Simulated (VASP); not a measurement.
# SiS4 (I4_1/amd) in VASP: notebook

SiS4 is run at these levels: PBE; tasks: single point, relaxation of cell and atoms.

Program: VASP 6.6.1. These are calculated values, not measurements. Logs are shortened: lines on timing, memory, paths and dates and some standing lists are left out, and cuts for length are marked.

## (1) The cell of the first run

The structure is tetragonal, space group I4_1/amd (No. 141). The conventional cell has a = 7.449 Å, b = 7.449 Å, c = 7.282 Å, α = 90.00°, β = 90.00°, γ = 90.00°. Si (site symmetry -4m2) has 4 S at 2.13 Å within 2.8 Å. S (site symmetry m) has 1 Si at 2.13 Å within 2.8 Å.

## (2) Single point, PBE

File INCAR:

```
PREC = Accurate
ENCUT = 520
EDIFF = 1E-6
ISMEAR = 0
SIGMA = 0.1
LREAL = F
LASPH = T
NELM = 100
ALGO = Normal
ISIF = 2
LWAVE = F
LCHARG = F
GGA = PE
NBANDS = 39
```

File KPOINTS:

```
regular mesh
0
Gamma
  4 4 4
```

File POSCAR:

```
SiS4
1.0
   -3.7245175611      3.7245175611      3.6409830373
    3.7245175611     -3.7245175611      3.6409830373
    3.7245175611      3.7245175611     -3.6409830373
Si S
2 8
Direct
    0.0000000000      0.0000000000      0.0000000000
    0.7500000000      0.2500000000      0.5000000000
    0.0720644358      0.8358301832      0.2362342526
    0.5858301832      0.8495959305      0.2637657474
    0.5995959305      0.8358301832      0.7637657474
    0.5858301832      0.3220644358      0.7362342526
    0.6779355642      0.4141698168      0.2637657474
    0.1641698168      0.9279355642      0.7637657474
    0.1504040695      0.4141698168      0.7362342526
    0.1641698168      0.4004040695      0.2362342526
```

Potentials or basis: VASP PAW PBE potentials, release 64 (Si, S).

On the command line:

```
$ cat potpaw_PBE.64/Si/POTCAR potpaw_PBE.64/S/POTCAR > POTCAR
$ mpirun -np 1 vasp_std > vasp.out
```

OUTCAR:

```text
PREC = Accurate
   ENCUT = 520
   EDIFF = 1E-6
   ISMEAR = 0
   LREAL = F
   LASPH = T
   NELM = 100
   ISIF = 2
   GGA = PE

 ion  position               nearest neighbor table
   1  0.000  0.000  0.000-   3 2.13   8 2.13   5 2.13  10 2.13
   2  0.750  0.250  0.500-   6 2.13   7 2.13   4 2.13   9 2.13
   3  0.072  0.836  0.236-   1 2.13
   4  0.586  0.850  0.264-   2 2.13
   5  0.600  0.836  0.764-   1 2.13
   6  0.586  0.322  0.736-   2 2.13
   7  0.678  0.414  0.264-   2 2.13
   8  0.164  0.928  0.764-   1 2.13
   9  0.150  0.414  0.736-   2 2.13
  10  0.164  0.400  0.236-   1 2.13

  LATTYP: Found a body centered tetragonal cell.
 ALAT       =     7.4490351222
 C/A-ratio  =     0.9775717197

  Lattice vectors:

 A1 = (  -3.7245175611,   3.7245175611,   3.6409830373)
 A2 = (   3.7245175611,  -3.7245175611,   3.6409830373)
 A3 = (   3.7245175611,   3.7245175611,  -3.6409830373)

Analysis of symmetry for initial positions (statically):
=====================================================================
 Subroutine PRICEL returns:
 Original cell was already a primitive cell.

 Routine SETGRP: Setting up the symmetry group for a
 body centered tetragonal supercell.

 Subroutine GETGRP returns: Found 16 space group operations
 (whereof  8 operations were pure point group operations)
 out of a pool of 16 trial point group operations.

The static configuration has the point symmetry D_2d.
 The point group associated with its full space group is D_4h.

Analysis of symmetry for dynamics (positions and initial velocities):
=====================================================================
 Subroutine PRICEL returns:
 Original cell was already a primitive cell.

 Routine SETGRP: Setting up the symmetry group for a
 body centered tetragonal supercell.

 Subroutine GETGRP returns: Found 16 space group operations
 (whereof  8 operations were pure point group operations)
 out of a pool of 16 trial point group operations.

The dynamic configuration has the point symmetry D_2d.
 The point group associated with its full space group is D_4h.

 Subroutine INISYM returns: Found 16 space group operations
 (whereof  8 operations are pure point group operations),
 and found     1 'primitive' translations

----------------------------------------------------------------------------------------

                                     Primitive cell

  volume of cell :     202.0313

  direct lattice vectors                    reciprocal lattice vectors
    -3.724517561  3.724517561  3.640983037     0.000000000  0.134245575  0.137325551
     3.724517561 -3.724517561  3.640983037     0.134245575  0.000000000  0.137325551
     3.724517561  3.724517561 -3.640983037     0.134245575  0.134245575  0.000000000

  length of vectors
     6.403188237  6.403188237  6.403188237     0.192042134  0.192042134  0.189851912

  position of ions in fractional coordinates (direct lattice)
     0.000000000  0.000000000  0.000000000
     0.750000000  0.250000000  0.500000000
     0.072064436  0.835830183  0.236234253
     0.585830183  0.849595931  0.263765747
     0.599595931  0.835830183  0.763765747
     0.585830183  0.322064436  0.736234253
     0.677935564  0.414169817  0.263765747
     0.164169817  0.927935564  0.763765747
     0.150404069  0.414169817  0.736234253
     0.164169817  0.400404069  0.236234253

  ion indices of the primitive-cell ions
   primitive index   ion index
                 1           1
                 2           2
                 3           3
                 4           4
                 5           5
                 6           6
                 7           7
                 8           8
                 9           9
                10          10

----------------------------------------------------------------------------------------

 KPOINTS: regular mesh

Automatic generation of k-mesh.
 Grid dimensions read from file:
 generate k-points for:    4    4    4

 Generating k-lattice:

  Cartesian coordinates                     Fractional coordinates (reciprocal lattice)
     0.000000000  0.033561394  0.034331388     0.250000000  0.000000000  0.000000000
     0.033561394  0.000000000  0.034331388     0.000000000  0.250000000  0.000000000
     0.033561394  0.033561394  0.000000000     0.000000000  0.000000000  0.250000000

  Length of vectors
     0.048010533  0.048010533  0.047462978

  Shift w.r.t. Gamma in fractional coordinates (k-lattice)
     0.000000000  0.000000000  0.000000000

 Subroutine IBZKPT returns following result:
 ===========================================

 Found     13 irreducible k-points:

 Following reciprocal coordinates:
            Coordinates               Weight
  0.000000  0.000000  0.000000      1.000000
  0.250000  0.000000  0.000000      8.000000
  0.500000  0.000000  0.000000      4.000000
  0.250000  0.250000  0.000000      8.000000
  0.500000  0.250000 -0.000000     16.000000
 -0.250000  0.250000  0.000000      4.000000
[... 54 lines left out ...]
   LEPSILON=     F    determine dielectric tensor
   LRPA    =     F    only Hartree local field effects (RPA)
 non-spin polarized calculation
 Gauss-broadening in eV      SIGMA  =   0.10
  energy-cutoff  :      520.00
  volume of cell :      202.03
 maximum number of plane-waves:      5482
   NGX = 23   NGY = 23   NGZ = 23

 number of electron      55.9999996 magnetization

 Free energy of the ion-electron system (eV)
  ---------------------------------------------------
  ext. energy  EPLUGINS =         0.00000000
  ---------------------------------------------------
  free energy    TOTEN  =       -40.22957302 eV

  energy without entropy =      -40.18407464  energy(sigma->0) =      -40.20682383

 E-fermi :   4.0500     XC(G=0):  -9.6589

 val. band max:        4.0490822741   @ k =  -0.2500  -0.2500   0.2500
 cond. band min:       4.0546545956   @ k =  -0.2500  -0.2500   0.2500
 fundamental gap:      0.0055723214
 Fermi energy:         4.0499873687

 k-point     1 :       0.0000    0.0000    0.0000
  band No.  band energies     occupation
      1     -10.4124      2.00000
      2      -8.8316      2.00000
      3      -8.0547      2.00000
      4      -8.0547      2.00000
      5      -7.9538      2.00000
      6      -7.8141      2.00000
[... 31 lines left out ...]
     38       9.4966      0.00000
     39       9.4966      0.00000

 k-point     2 :       0.2500    0.0000    0.0000
  band No.  band energies     occupation
      1     -10.1954      2.00000
      2      -8.9864      2.00000
      3      -8.3549      2.00000
      4      -8.0873      2.00000
      5      -7.9771      2.00000
      6      -7.8226      2.00000
[... 31 lines left out ...]
     38       9.9237      0.00000
     39      10.2090      0.00000

 k-point     3 :       0.5000    0.0000    0.0000
  band No.  band energies     occupation
      1      -9.7455      2.00000
      2      -9.4043      2.00000
      3      -8.6767      2.00000
      4      -8.1180      2.00000
      5      -7.9708      2.00000
      6      -7.8323      2.00000
[... 31 lines left out ...]
     38      10.0907      0.00000
     39      10.3748      0.00000

 k-point     4 :       0.2500    0.2500    0.0000
  band No.  band energies     occupation
      1      -9.8048      2.00000
      2      -9.2367      2.00000
      3      -8.7833      2.00000
      4      -8.3153      2.00000
      5      -7.7770      2.00000
      6      -7.7226      2.00000
[... 31 lines left out ...]
     38      10.2799      0.00000
     39      10.4652      0.00000
[... 292 lines left out ...]
     38      10.3050      0.00000
     39      10.7923      0.00000

 k-point    12 :      -0.2500   -0.2500    0.2500
  band No.  band energies     occupation
      1      -9.9700      2.00000
      2      -9.0772      2.00000
      3      -8.4530      2.00000
      4      -8.1750      2.00000
      5      -8.1750      2.00000
      6      -7.7635      2.00000
[... 31 lines left out ...]
     38      10.3196      0.00000
     39      10.3335      0.00000

 k-point    13 :       0.5000    0.5000    0.5000
  band No.  band energies     occupation
      1      -9.2707      2.00000
      2      -9.2707      2.00000
      3      -8.4276      2.00000
      4      -8.4276      2.00000
      5      -8.3841      2.00000
      6      -8.3841      2.00000
[... 31 lines left out ...]
     38      10.2251      0.00000
     39      11.5738      0.00000

------------------------ aborting loop because EDIFF is reached ----------------------------------------

  FORCE on cell =-STRESS in cart. coord.  units (eV):
  Direction    XX          YY          ZZ          XY          YZ          ZX
  --------------------------------------------------------------------------------------
  -------------------------------------------------------------------------------------
  Total       -0.3893552     -0.3893552     -0.0695505      0.0000000      0.0000000      0.0000000
  in kB       -3.0877198     -3.0877198     -0.5515590      0.0000000      0.0000000      0.0000000
  external PRESSURE =      -2.2423328 kB  Pullay stress =       0.0000000 kB

 VOLUME and BASIS-vectors are now :
 -----------------------------------------------------------------------------
  energy-cutoff  :      520.00
  volume of cell :      202.03
      direct lattice vectors                 reciprocal lattice vectors
    -3.724517561  3.724517561  3.640983037     0.000000000  0.134245575  0.137325551
     3.724517561 -3.724517561  3.640983037     0.134245575  0.000000000  0.137325551
     3.724517561  3.724517561 -3.640983037     0.134245575  0.134245575  0.000000000

 POSITION                                       TOTAL-FORCE (eV/Angst)
 -----------------------------------------------------------------------------------
      0.00000      0.00000      0.00000         0.000000     -0.000000     -0.000000
      0.00000      3.72452      1.82049         0.000000     -0.000000     -0.000000
      3.72452     -1.96480      2.44550         0.000000     -0.045772      0.059672
      1.96480      0.00000      4.26600         0.045772     -0.000000      0.059672
      3.72452      1.96480      2.44550         0.000000      0.045772      0.059672
      1.75972      3.72452      0.62501        -0.045772     -0.000000      0.059672
      0.00000      1.96480      3.01597         0.000000      0.045772     -0.059672
      5.68932     -0.00000      1.19548         0.045772      0.000000     -0.059672
      3.72452      1.75972     -0.62501         0.000000     -0.045772     -0.059672
      1.75972     -0.00000      1.19548        -0.045772     -0.000000     -0.059672
 -----------------------------------------------------------------------------------
    total drift:                               -0.000000     -0.000000      0.000000

  FREE ENERGIE OF THE ION-ELECTRON SYSTEM (eV)
  ---------------------------------------------------
  free  energy   TOTEN  =       -40.2295730178 eV

  energy  without entropy=      -40.1840746382  energy(sigma->0) =      -40.20682383
```

It took 67 s on 1 thread of AMD EPYC 9R45 (Zen 5), shared host; peak memory 0.31 GiB.

Results:

```yaml
Free_energy: -40.2296 eV
Pressure: -0.2 GPa
Largest_force: 0.075 eV/Å
Band_gap_on_the_k_mesh: zero (bands 28 and 29 overlap by 1.26 eV)
```

Forces in eV/Å, atoms in the order of the input:
```
Si   0.000  0.000  0.000
Si   0.000  0.000  0.000
S    0.000 -0.046  0.060
S    0.046  0.000  0.060
S    0.000  0.046  0.060
S   -0.046  0.000  0.060
S    0.000  0.046 -0.060
S    0.046  0.000 -0.060
S    0.000 -0.046 -0.060
S   -0.046  0.000 -0.060
```

Levels at points of the mesh, in eV from the Fermi level:
```csv
k point,band 25,band 26,band 27,band 28,band 29,band 30,band 31,band 32
"(0.00, 0.00, 0.00)",-0.17,0.07,0.51,0.51,0.76,0.76,1.05,1.07
"(0.50, 0.00, 0.00)",-1.05,-0.52,-0.17,-0.06,0.17,0.44,0.86,0.95
"(0.50, 0.50, 0.00)",-0.52,-0.52,0.13,0.13,0.14,0.14,0.72,0.72
"(0.50, 0.50, 0.50)",-0.93,-0.93,-0.79,-0.79,-0.75,-0.75,-0.46,-0.46
```

## (3) Relaxation of cell and atoms, PBE

This run uses another cell than the first one, of 26.97 Å³/atom.

File INCAR:

```
SYSTEM = SiS4
PREC = Accurate
ENCUT = 600
EDIFF = 1E-6
ISMEAR = 0
SIGMA = 0.1
LREAL = .FALSE.
LASPH = .TRUE.
NELM = 80
ALGO = Normal
ISIF = 3
LWAVE = .FALSE.
LCHARG = .FALSE.
GGA = PE
IBRION = 2
NSW = 90
EDIFFG = -0.04
```

File KPOINTS:

```
Automatic mesh
0
G
  4 4 4
  0 0 0
```

File POSCAR:

```
SiS4
1.0
   -4.2287727236      4.2287727236      3.7704307690
    4.2287727236     -4.2287727236      3.7704307690
    4.2287727236      4.2287727236     -3.7704307690
Si S
2 8
Direct
    0.0000000000      0.0000000000      0.0000000000
    0.7500000000      0.2500000000      0.5000000000
    0.2320000000      0.9210000000      0.3110000000
    0.6710000000      0.8600000000      0.1890000000
    0.6100000000      0.9210000000      0.6890000000
    0.6710000000      0.4820000000      0.8110000000
    0.5180000000      0.3290000000      0.1890000000
    0.0790000000      0.7680000000      0.6890000000
    0.1400000000      0.3290000000      0.8110000000
    0.0790000000      0.3900000000      0.3110000000
```

Potentials or basis: VASP PAW PBE potentials, release 64 (Si, S).

On the command line:

```
$ cat potpaw_PBE.64/Si/POTCAR potpaw_PBE.64/S/POTCAR > POTCAR
$ mpirun -np 1 vasp_std > vasp.out
```

Wall time 31 min (1 thread of AMD EPYC 9R45 (Zen 5), shared host); peak memory 0.48 GiB.

Results (log left out):

```yaml
Free_energy: -41.5111 eV
Relaxed_volume: 21.40 Å³/atom
Relaxed_cell: a = 6.923 Å, b = 6.923 Å, c = 6.923 Å, α = 98.11°, β = 98.11°, γ = 135.88°
Space_group_after_relaxing_to_0.1_Å: I4_1/amd (No. 141)
Energy_gained_by_relaxing: 970.3 meV/atom
Ionic_steps: 32
Pressure_after_relaxing: 0.0 GPa
Largest_force_after_relaxing: 0.023 eV/Å
Band_gap_on_the_k_mesh: zero (bands 28 and 29 overlap by 0.25 eV)
```

Forces in eV/Å, atoms in the order of the input:
```
Si   0.000  0.000  0.000
Si   0.000  0.000  0.000
S    0.000  0.021  0.007
S   -0.021  0.000  0.007
S    0.000 -0.021  0.007
S    0.021  0.000  0.007
S    0.000 -0.021 -0.007
S   -0.021  0.000 -0.007
S    0.000  0.021 -0.007
S    0.021  0.000 -0.007
```

Stress tensor (GPa, compression positive):
```
-0.06  0.00  0.00
 0.00 -0.06  0.00
 0.00  0.00  0.18
```

Step by step:
```
step  energy change (eV)  largest force (eV/Å)  pressure (GPa)  volume (Å³)
   1              0.0000                0.9510          -12.84       269.70
   2             -5.6550                0.6624           -6.44       193.85
   3             -6.0838                0.4602           -0.43       176.92
   4             -6.0861                0.4530            0.31       175.32
   5             -6.1759                0.3936            0.52       175.03
   6             -6.3516                0.3277            1.43       174.07
   7             -6.4742                0.4127            4.39       171.80
   8             -6.5372                0.3840            3.77       173.19
   9             -6.7061                0.3804            2.09       177.39
  10             -6.9608                0.5475           -0.71       185.96
  11             -7.3129                0.8146           -4.20       203.82
  12             -7.8528                0.6677           -6.25       242.47
  13             -7.9208                0.5644           -6.15       244.55
  14             -8.0124                0.1851           -5.83       250.83
  15             -8.1203                0.1256           -5.49       248.55
  16             -8.4093                0.0841           -4.36       241.77
  17             -8.8068                0.4835           -1.51       228.52
  18             -8.6257                1.4333            7.28       203.24
  19             -8.9130                0.7842            0.93       219.78
  20             -9.0551                0.7387            0.97       218.67
  21             -9.3878                0.6007            1.59       215.15
  22             -9.0072                2.0635            6.52       207.21
  23             -9.4716                0.6172            2.15       213.36
  24             -9.4809                0.7181            2.67       212.23
  25             -9.6218                0.4275            0.67       217.06
  26             -9.6577                0.1966           -0.83       221.17
  27             -9.6763                0.1403           -0.71       219.59
  28             -9.7007                0.0789           -0.18       214.88
  29             -9.7008                0.0740           -0.20       215.01
  30             -9.7024                0.0428            0.10       214.02
  31             -9.7024                0.0429            0.10       214.03
  32             -9.7034                0.0227            0.02       214.03
```

Final structure:
```cif
data_structure
_symmetry_space_group_name_H-M 'P 1'
_symmetry_Int_Tables_number 1
_cell_length_a 6.9226
_cell_length_b 6.9226
_cell_length_c 6.9226
_cell_angle_alpha 98.108
_cell_angle_beta 98.108
_cell_angle_gamma 135.884
_cell_volume 214.03
loop_
_atom_site_label
_atom_site_type_symbol
_atom_site_fract_x
_atom_site_fract_y
_atom_site_fract_z
_atom_site_occupancy
Si1 Si 0.00000 0.00000 0.00000 1
Si2 Si 0.75000 0.25000 0.50000 1
S1 S 0.04878 0.82341 0.22538 1
S2 S 0.57341 0.84803 0.27462 1
S3 S 0.59803 0.82341 0.77462 1
S4 S 0.57341 0.29878 0.72538 1
S5 S 0.70122 0.42659 0.27462 1
S6 S 0.17659 0.95122 0.77462 1
S7 S 0.15197 0.42659 0.72538 1
S8 S 0.17659 0.40197 0.22538 1
```

Levels at points of the mesh, in eV from the Fermi level:
```csv
k point,band 25,band 26,band 27,band 28,band 29,band 30,band 31,band 32
"(0.00, 0.00, 0.00)",-0.92,-0.62,-0.42,-0.42,-0.29,1.15,1.15,1.45
"(0.50, 0.00, 0.00)",-1.18,-1.09,-0.64,-0.25,0.34,0.49,0.56,0.76
"(0.50, 0.50, 0.00)",-0.78,-0.78,-0.65,-0.65,0.85,0.85,2.37,2.37
"(0.50, 0.50, 0.50)",-1.04,-1.04,-0.96,-0.96,1.30,1.30,2.26,2.26
```

Caveat: the volume moved by over 15 % at a fixed basis, so the end points are rough.

The gap in the log of VASP goes by the Fermi energy; the results here count the filled bands.